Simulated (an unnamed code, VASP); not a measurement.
Cr in VASP and in the unnamed code

INCAR

```
  PREC = Accurate
  ENCUT = 600
  EDIFF = 1E-7
  ISMEAR = -1
  SIGMA = 0.05
  LREAL = False
  LASPH = True
  NELM = 150
  ALGO = Normal
  ISIF = 3
  LWAVE = False
  LCHARG = False
  ISPIN = 2
  MAGMOM = 1.5 -1.5
  LORBIT = 11
  LMAXMIX = 4
  GGA = PE
  IBRION = 2
  NSW = 80
  EDIFFG = -0.01
```

KPOINTS

```
regular mesh
0
Gamma
  11 11 11
```

Contents of POSCAR:

```
Cr
1.0
    0.0000000000      2.5297724266      2.5297724266
    2.5297724266      0.0000000000      2.5297724266
    2.5297724266      2.5297724266      0.0000000000
Cr
2
Direct
    0.1250000000      0.1250000000      0.1250000000
    0.8750000000      0.8750000000      0.8750000000
```

Input for the unnamed code:

```yaml
crystal:
  lattice:
    - [0.0, 2.5297724266, 2.5297724266]
    - [2.5297724266, 0.0, 2.5297724266]
    - [2.5297724266, 2.5297724266, 0.0]
  atoms:
    - { symbol: Cr, position: [0.125, 0.125, 0.125], spin: 1.5 }
    - { symbol: Cr, position: [0.875, 0.875, 0.875], spin: -1.5 }
hamiltonian:
  xc: pbe
  pseudopotentials:
    kind: paw
    paw:
      Cr: "pseudopotentials/Cr.paw"
basis:
  ecutwfc: 420
  fft_grid_basis: typed
kpoints:
  mp_grid: { grid: [11, 11, 11], shift: [0, 0, 0] }
magnetization:
  spin_polarized: true
scf:
  occupations: { method: fermi_dirac, width: 0.05 }
relax:
  max_steps: 60
  f_tol: 0.01
  cell: {}
```

Alike in both runs: task relaxation of cell and atoms; functional PBE; k mesh 11 × 11 × 11; occupations fermi-dirac, width 0.05 eV; collinear spin.

|  | VASP | unnamed code |
| --- | --- | --- |
| version | VASP 6.6.1 | unnamed code |
| potentials or method | VASP PAW PBE potentials, release 64 (Cr_pv), cutoff 600 eV | plane waves (420 eV) with PAW, scalar-relativistic |
| valence electrons in the cell | 24 | 28 |

The unnamed code gave:

```
net moment per atom (μB)                                      : 0.00
size of the moment on the site where the two differ most (μB) : 2.60
relaxed volume (Å³/atom)                                      : 19.65
relaxed cell length with the largest relative difference (Å)  : 3.816
```

Task: What did VASP give for the same quantities?

Result: net moment per atom (μB): 0.00; size of the moment on the site where the two differ most (μB): 2.87; relaxed volume (Å³/atom): 19.80; relaxed cell length with the largest relative difference (Å): 3.826.

Site moments also hang on the region over which each program counts them. VASP's potentials hold 24 valence electrons a cell and the unnamed code's 28, so a difference there can come from the potentials and not from the codes.

Noted on VASP's run: the volume moved by over 15 %.
